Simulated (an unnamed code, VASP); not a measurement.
## Two plane-wave programs on KH3F4

```
K H F
1.0
     3.70161    2.13713    3.81593
    -3.70161    2.13713    3.81593
     0.00000   -4.27425    3.81593
K H F
2 6 8
Direct
  0.00000 0.00000 0.00000
  0.50000 0.50000 0.50000
  0.44031 0.25000 0.05969
  0.25000 0.05969 0.44031
  0.75000 0.94031 0.55969
  0.94031 0.55969 0.75000
  0.05969 0.44031 0.25000
  0.55969 0.75000 0.94031
  0.75000 0.07339 0.42661
  0.92661 0.57339 0.25000
  0.25000 0.92661 0.57339
  0.57339 0.25000 0.92661
  0.25000 0.25000 0.25000
  0.75000 0.75000 0.75000
  0.42661 0.75000 0.07339
  0.07339 0.42661 0.75000
```

Alike in both runs: task electric field gradients; functional r2SCAN; k mesh 4 × 4 × 4; occupations fermi-dirac, width 0.02 eV; no spin polarisation.

|  | VASP | unnamed code |
| --- | --- | --- |
| version | VASP 6.6.1 | unnamed code |
| potentials or method | VASP PAW PBE potentials, release 64 (K_sv, H, F) | plane-wave PAW, scalar-relativistic |
| plane-wave cutoff (eV) | 520 | 500 |
| valence electrons in the cell | 80 | 80 |

```csv
,VASP,unnamed code,unnamed code less VASP
gap on the k mesh at the Fermi level (eV),8.52,8.55,+0.028
pressure (GPa),0.0,0.1,+0.14
"traceless stress, the component that is largest in VASP (GPa)",-0.10,0.16,+0.256
rms of the force components (eV/Å),0.009,0.082,+0.0731
size of Vzz on the site where it differs most (V/Å²),182.6,185.0,+2.41
```

VASP's potentials were made for PBE, not for r2SCAN. Atom by atom the forces differ by 0.090 eV/Å (rms over components).

How long it took:

|  | VASP | unnamed code |
| --- | --- | --- |
| wall time | not given | 28 s |
| run on | 1 core | 1 thread |
| processor | Intel Xeon Platinum 8259CL (Skylake/Cascade Lake) | Arm Neoverse V2 |
| launch command | `mpirun -np 1 vasp_std > vasp.out` | `dft run input.yaml --threads 1 --pin off --max-ram 2560MiB --backend cpu --events-out ev --progress --plain --runs-dir out` |

Each run was timed once on a host shared with other jobs, which can slow it. A time includes anything else that the run computed. The unnamed code was a development build.
